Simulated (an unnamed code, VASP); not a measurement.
# I in VASP and in the unnamed code

```
I
1.0
    -2.66062    2.66062    1.38491
     2.66062   -2.66062    1.38491
     2.66062    2.66062   -1.38491
I
2
Direct
  0.62500 0.87500 0.75000
  0.37500 0.12500 0.25000
```

Change from the starting cell: volume scaled by 0.45, LAPW.

Alike in both runs: task single point; functional PBE; k mesh 12 × 12 × 12; occupations fermi-dirac, width 0.1 eV; no spin polarisation.

```csv
,VASP,unnamed code
version,VASP 6.6.1,unnamed code
potentials or method,"VASP PAW PBE potentials, release 64 (I), cutoff 520 eV","all-electron LAPW, scalar-relativistic"
```

```csv
,VASP,unnamed code,unnamed code less VASP
pressure (GPa),83.0,83.2,+0.19
"traceless stress, the component that is largest in VASP (GPa)",0.36,0.38,+0.025
```

Both programs put the cell under a high pressure, so it lies far from rest at this level. The unnamed code ran all-electron here, and VASP with PAW potentials.

Neither program's run includes spin-orbit coupling. Noted on VASP's run: the cell as given lies far from equilibrium.

Run times:

|  | VASP | unnamed code |
| --- | --- | --- |
| wall time | not given | 55 s |
| run on | 1 core | 1 thread |
| processor | Intel Xeon Platinum 8259CL (Skylake/Cascade Lake) | Arm Neoverse V1 |
| launch command | `mpirun -np 1 vasp_std > vasp.out` | `dft run input.yaml --threads 1 --pin off --max-ram 2048MiB --backend cpu --events-out ev --progress --plain --runs-dir out` |

Each time is that of a single run on a shared host, so it is rough. A time includes anything else that the run computed. The unnamed code was a development build. These times show the scale of the cost.
